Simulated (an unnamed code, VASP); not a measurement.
One calculation of LaScF2, two programs

```
La Sc F
1.0
     3.80719    0.00000    0.00000
     0.00000    3.80719    0.00000
     0.00000    0.00000    5.21815
La Sc F
1 1 2
Cartesian
  0.0000 0.0000 2.6091
  1.9036 1.9036 2.6091
  1.9036 1.9036 0.8078
  1.9036 1.9036 4.4103
```

Alike in both runs: task single point; functional PBE; k mesh 4 × 4 × 4; occupations gaussian, width 0.1 eV; no spin polarisation.

```csv
,VASP,unnamed code
version,VASP 6.6.1,unnamed code
potentials or method,"VASP PAW PBE potentials, release 64 (La, Sc_sv, F)","scalar-relativistic, plane waves, PAW"
plane-wave cutoff (eV),600,420
valence electrons in the cell,36,36
```

VASP gave:

```
gap on the k mesh at the Fermi level (eV) : none
rms of the force components (eV/Å)        : 3.761
```

**Question.** Estimate the unnamed code's values.

**Answer.** gap on the k mesh at the Fermi level (eV): none; rms of the force components (eV/Å): 3.881.

Atom by atom the forces differ by 0.120 eV/Å (rms over components). A gap of «none» marks a metal or a gap that the smearing closes.

The k mesh is coarse, so the values compare programs but aren't converged. Spin-orbit coupling is off throughout.

Time and hardware:

- unnamed code: 6.1 s of wall time on 1 thread of an Intel Xeon at 2.5 GHz (Skylake/Cascade Lake), started by `dft run input.yaml --threads 1 --pin off --max-ram 2560MiB --backend cpu --events-out ev --progress --plain --runs-dir out`.

Each time is that of a single run on a shared host, so it is rough. A run may also have computed things that aren't shown. The unnamed code was a development build.
